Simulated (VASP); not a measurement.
Wanted: the native input for a VASP 6.6.1 run.

```yaml
Task: single point
Functional: PBEsol
Potentials_or_basis: VASP PAW PBE potentials, release 64 (Ga_d)
Cutoff: 520 eV
k_mesh: 6 × 6 × 5
Occupations: fermi-dirac, width 0.05 eV
Spin: no spin polarisation
Dipole_correction: no
Further_INCAR_settings: ALGO = Normal; EDIFF = 1e-07; NBANDS = 34
```

The structure of Ga lies in POSCAR:

```
Ga
1.0
    2.1710400000     -3.6772800000      0.0000000000
    2.1710400000      3.6772800000      0.0000000000
    0.0000000000      0.0000000000      4.5240000000
Ga
4
Direct
    0.3451000000      0.6549000000      0.4190000000
    0.1549000000      0.8451000000      0.9190000000
    0.6549000000      0.3451000000      0.5810000000
    0.8451000000      0.1549000000      0.0810000000
```

The input as run:

INCAR

```
  PREC = Accurate
  ENCUT = 520
  EDIFF = 1E-7
  ISMEAR = -1
  SIGMA = 0.05
  LREAL = F
  LASPH = T
  NELM = 60
  ALGO = Normal
  ISIF = 2
  LWAVE = F
  LCHARG = F
  GGA = PS
  NBANDS = 34
```

KPOINTS

```
Automatic mesh
0
Gamma
  6 6 5
```

Potentials or basis: VASP PAW PBE potentials, release 64 (Ga_d).

Run with:

```console
$ cat potpaw_PBE.64/Ga_d/POTCAR > POTCAR
$ mpirun -np 1 vasp_std > vasp.out
```

Results of the run:

```
Pressure               : 4.0 GPa
Largest force          : 0.286 eV/Å
Band gap on the k mesh : zero (bands 26 and 27 overlap by 0.86 eV)
```

Caveat: the stress differs along the axes, from 1 to 7 GPa; the PAW data sets were made with another functional, which shifts forces and pressure a little.

Wall time 42 s on 1 thread of Intel(R) Xeon(R) 6975P-C (Granite Rapids) (shared host), peak memory 0.2 GiB.
